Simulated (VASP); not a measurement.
Input of a VASP 6.6.1 run:

Contents of INCAR:

```
PREC = Accurate ; ENCUT = 600
EDIFF = 1E-6 ; ISMEAR = -1
SIGMA = 0.02 ; LREAL = False
LASPH = True ; NELM = 120
ALGO = Normal ; ISIF = 2
LWAVE = False ; LCHARG = False
GGA = PS ; NBANDS = 64
GGA_COMPAT = False
```

KPOINTS

```
regular mesh
0
Gamma
  6 4 4
```

Contents of POSCAR:

```
SnGe3O8
1.0
    3.7051561958      0.0000000000      0.0000000000
    0.0000000000      5.9726501550      0.0000000000
    0.0000000000      0.0000000000      5.9339929402
Sn Ge O
1 3 8
Direct
    0.5000000000      0.0000000000      0.5404544896
    0.0000000000      0.7471079323     -0.0586990061
    0.5000000000      0.5000000000      0.5746552737
    0.0000000000      0.2528920677     -0.0586990061
    0.5000000000      0.7218737396      0.3760598379
    0.0000000000      0.0000000000      0.1123100280
    0.0000000000      0.0000000000      0.6865567329
    0.5000000000      0.7403601089      0.8332209439
    0.5000000000      0.2781262604      0.3760598379
    0.0000000000      0.5000000000      0.1092923919
    0.0000000000      0.5000000000      0.6755675328
    0.5000000000      0.2596398911      0.8332209439
```

Potentials or basis: VASP PAW PBE potentials, release 64 (Sn_d, Ge_d, O).

Launch:

```bash
$ cat potpaw_PBE.64/Sn_d/POTCAR potpaw_PBE.64/Ge_d/POTCAR potpaw_PBE.64/O/POTCAR > POTCAR
$ mpirun -np 1 vasp_std > vasp.out
```

(1) Predict the largest force.

(2) Predict the band gap on the k mesh.

(3) Estimate the pressure.

Answers

(1) 0.082 eV/Å.

(2) 1.74 eV (least direct gap 1.93 eV).

(3) 0.1 GPa.

Caveat: the PAW data sets were made with another functional, which shifts forces and pressure a little; spin-orbit coupling is left out, which moves the levels of the heavy elements.

Time and hardware: the PBEsol single point behind this (12 atoms in its input) needed 7.9 min of wall time on one MPI rank of Intel Xeon 8481C. The host was shared, so the time is rough.
